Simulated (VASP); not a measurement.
A run of VASP 6.6.1:

File POSCAR:

```
Nb2AlC
1.0
    3.1225695162      0.0000000000      0.0000000000
   -1.5612847581      2.7042245261      0.0000000000
    0.0000000000      0.0000000000     13.9380655300
Al Nb C
2 4 2
Direct
    0.3333333333      0.6666666667      0.7500000000
    0.6666666667      0.3333333333      0.2500000000
    0.3333333333      0.6666666667      0.0891300875
    0.6666666667      0.3333333333      0.5891300875
    0.6666666667      0.3333333333      0.9108699125
    0.3333333333      0.6666666667      0.4108699125
    0.0000000000      0.0000000000      0.0000000000
    0.0000000000      0.0000000000      0.5000000000
```

The input INCAR.step1:

```
SYSTEM = Nb2AlC
PREC = Accurate
ENCUT = 520
ISMEAR = 0
SIGMA = 0.1
LREAL = .False.
LASPH = .True.
NELM = 80
NBANDS = 43
GGA = PE
ALGO = Normal
EDIFF = 1E-4
LWAVE = .True.
LCHARG = .False.
```

INCAR.step2

```
SYSTEM = Nb2AlC
PREC = Accurate
ENCUT = 520
EDIFF = 1E-6
ISMEAR = 0
SIGMA = 0.1
LREAL = .False.
LASPH = .True.
NELM = 80
ALGO = Normal
ISIF = 2
LWAVE = .False.
LCHARG = .False.
METAGGA = R2SCAN
LMIXTAU = .True.
NBANDS = 43
ISTART = 1
```

KPOINTS

```
Automatic mesh
0
Gamma
  12 12 4
  0 0 0
```

Potentials or basis: VASP PAW PBE potentials, release 64 (Al, Nb_sv, C).

Command:

```bash
$ cat potpaw_PBE.64/Al/POTCAR potpaw_PBE.64/Nb_sv/POTCAR potpaw_PBE.64/C/POTCAR > POTCAR
$ cp INCAR.step1 INCAR
$ mpirun -np 1 vasp_std > vasp.out
$ cp INCAR.step2 INCAR
$ mpirun -np 1 vasp_std > vasp.out
```

Hardware: 1 thread of Intel(R) Xeon(R) 6975P-C (Granite Rapids), on a shared host.

Q: How long does it take, and how much memory?

A: Wall time 9.4 min on 1 thread of Intel(R) Xeon(R) 6975P-C (Granite Rapids), on a shared host, peak memory 0.41 GiB. Counts: k points 57.
